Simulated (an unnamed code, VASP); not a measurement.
# Two plane-wave programs on AlN

```
Al N
1.0
     3.11300    0.00000    0.00000
    -1.55650    2.69594    0.00000
     0.00000    0.00000    4.98100
Al N
2 2
Cartesian
  0.0000 1.7973 0.0000
  1.5565 0.8986 2.4905
  0.0000 1.7973 1.8928
  1.5565 0.8986 4.3833
```

Alike in both runs: task relaxation of cell and atoms; functional PBE; k mesh 9 × 9 × 6; no spin polarisation.

```csv
,VASP,unnamed code
version,VASP 6.6.1,unnamed code
potentials or method,"VASP PAW PBE potentials, release 64 (Al, N)","scalar-relativistic, plane waves, PAW"
plane-wave cutoff (eV),600,420
occupations,"gaussian, width 0.01 eV",fixed
valence electrons in the cell,16,16
```

The unnamed code gave:

- gap on the k mesh at the Fermi level, each at its own relaxed structure (eV): 4.03
- relaxed volume (Å³/atom): 10.65
- relaxed length of the cell vector where the two differ most in proportion (Å): 3.130

Problem. Estimate VASP's values.

Solution. gap on the k mesh at the Fermi level, each at its own relaxed structure (eV): 4.06; relaxed volume (Å³/atom): 10.62; relaxed length of the cell vector where the two differ most in proportion (Å): 3.128.

Time and hardware:

- unnamed code: 5.7 s of wall time on 8 threads of an Intel Xeon Platinum 8259CL (Skylake/Cascade Lake), started by `dft run input.yaml --threads 8 --pin off --max-ram 16384MiB --backend cpu --events-out ev --progress --plain --runs-dir out`.

Each run was timed once on a shared host, so it is rough. The unnamed code's time covers its whole relaxation, of 8 steps. The unnamed code was a development build.
